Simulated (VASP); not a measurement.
Runs of VASP 6.6.1 on Ta. The structure is that of space group Im-3m (No. 229), or close to it. The cells are those of the table. 

```tsv
task	level	cell	cutoff (eV)	gap on the mesh (eV)	pressure (GPa)	relaxed volume (Å³/atom)
single point	PBE+D3(BJ)	a = 2.848 Å, angles 109.5°, 1 atom	500	none	(a)	-
relaxation of cell and atoms	PBE+D3(BJ)	relaxed from a = 2.860 Å, angles 109.5°, 1 atom	500	none	0.0	17.79
relaxation of cell and atoms	r2SCAN+rVV10	relaxed from a = 2.860 Å, angles 109.5°, 1 atom	550	none	0.0	18.03
relaxation of cell and atoms	RPBE	relaxed from a = 2.860 Å, angles 109.5°, 1 atom	500	none	0.0	18.65
```

Alike in all rows: potentials or basis VASP PAW PBE potentials, release 64 (Ta_pv); no spin polarisation; k mesh 13 × 13 × 13; smearing fermi-dirac 0.1 eV.

Q: Fill in the values left out.

A: (a) 0.1.

Caveats: spin-orbit coupling is left out, which moves the levels of the heavy elements; the PAW data sets were made with another functional, which shifts forces and pressure a little (at least some runs).

A k mesh can miss the band edges, and the runs leave out spin-orbit coupling on Ta.

A gap of «none» marks levels without a gap at the run's occupations.

Run times: 4 timed runs behind this took 9.6 s to 3.2 min of wall time each, on one MPI rank of Intel Xeon 8481C. Among them: PBE+D3(BJ) single point, 9.6 s; PBE+D3(BJ) cell relaxation, 17 s; RPBE cell relaxation, 28 s. Launch command: `mpirun -np 1 vasp_std > vasp.out`. This isn't a like-for-like benchmark. The hosts were shared, so the times are rough.
